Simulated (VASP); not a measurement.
Set up this calculation in VASP 6.6.1, as the native input.

* Task: relaxation of cell and atoms
* Functional: PBE
* Potentials or basis: VASP PAW PBE potentials, release 64 (C_h)
* Cutoff: 1300 eV
* k mesh: 14 × 14 × 14
* Occupations: gaussian, width 0.02 eV
* Spin: no spin polarisation
* Dipole correction: no
* Further INCAR settings: ALGO = Normal; EDIFF = 1e-07; IBRION = 2; EDIFFG = -0.01; NSW = 100; ISIF = 3

The structure of C lies in POSCAR:

```
C
1.0
    0.0000000000      2.1360351804      4.3103486597
    1.2332430687      0.0000000000      4.3103486597
    1.2332430687      2.1360351804      0.0000000000
C
2
Direct
    0.1666713241      0.8333286759      0.1666713241
    0.8333286759      0.1666713241      0.8333286759
```

The cell was generated, and may not be a known phase.

One way to write it, as run:

INCAR

```
SYSTEM = C
PREC = Accurate
ENCUT = 1300
EDIFF = 1E-7
ISMEAR = 0
SIGMA = 0.02
LREAL = .FALSE.
LASPH = .TRUE.
NELM = 120
ALGO = Normal
ISIF = 3
LWAVE = .FALSE.
LCHARG = .FALSE.
GGA = PE
IBRION = 2
NSW = 100
EDIFFG = -0.01
GGA_COMPAT = .FALSE.
NELMIN = 4
```

KPOINTS

```
Automatic mesh
0
G
  14 14 14
  0 0 0
```

Potentials or basis: VASP PAW PBE potentials, release 64 (C_h).

Command:

```sh
$ cat potpaw_PBE.64/C_h/POTCAR > POTCAR
$ mpirun -np 1 vasp_std > vasp.out
```

Results of the run:

```yaml
Relaxed_volume: 11.35 Å³/atom
Relaxed_cell: a = 4.810 Å, b = 4.483 Å, c = 2.466 Å, α = 82.10°, β = 67.39°, γ = 30.52°
Space_group_after_relaxing_to_0.1_Å: Fmmm (No. 69)
Energy_gained_by_relaxing: 0.0 meV/atom
Ionic_steps: 3
Pressure_after_relaxing: 0.0 GPa
```

Caveat: this functional lacks dispersion, which binds layers or chains, so the pressure and a relaxed spacing across them are unreliable.

Run time: 8.5 min on 1 thread of Intel(R) Xeon(R) Platinum 8375C CPU @ 2.90GHz (Ice Lake), on a shared host, peak memory 0.49 GiB.
